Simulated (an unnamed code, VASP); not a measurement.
## MgZn3Te4: VASP beside the unnamed code

```
Mg Zn Te
1.0
     4.11752    0.00000    0.00000
     0.00000    4.11752    0.00000
     0.00000    0.00000   11.68763
Mg Zn Te
1 3 4
Direct
  0.00000 0.00000 0.50000
  0.00000 0.00000 0.00000
  0.50000 0.50000 0.24638
  0.50000 0.50000 0.75362
  0.00000 0.00000 0.24398
  0.50000 0.50000 0.50000
  0.00000 0.00000 0.75602
  0.50000 0.50000 0.00000
```

Alike in both runs: functional PBE; k mesh 10 × 10 × 4; occupations gaussian, width 0.1 eV; no spin polarisation.

The unnamed code relaxed the structure, and its values are those at the end. VASP's run is a single point on that final structure, the one shown.

|  | VASP | unnamed code |
| --- | --- | --- |
| version | VASP 6.6.1 | unnamed code |
| potentials or method | VASP PAW PBE potentials, release 64 (Mg, Zn, Te) | scalar-relativistic, plane waves, PAW |
| plane-wave cutoff (eV) | 600 | 420 |
| valence electrons in the cell | 62 | 110 |

|  | VASP | unnamed code | unnamed code less VASP |
| --- | --- | --- | --- |
| gap on the k mesh at the Fermi level (eV) | none | none | - |
| pressure (GPa) | 0.0 | 0.0 | -0.03 |

A gap of «none» marks a metal or a gap that the smearing closes. VASP's potentials hold 62 valence electrons a cell and the unnamed code's 110, so a difference there can come from the potentials and not from the codes.

Spin-orbit coupling is off throughout.

How long it took:

|  | VASP | unnamed code |
| --- | --- | --- |
| wall time | not given | 8.9 min |
| run on | 1 core | 1 thread |
| processor | virtual AMD Turin | Intel Xeon at 2.5 GHz (Skylake/Cascade Lake) |
| launch command | `mpirun -np 1 vasp_std > vasp.out` | `dft run input.yaml --threads 1 --pin off --max-ram 2560MiB --backend cpu --events-out ev --progress --plain --runs-dir out` |

Each run was timed once on a host shared with other jobs, which can slow it. The unnamed code's time covers its whole relaxation, of 5 steps. The unnamed code was a development build.
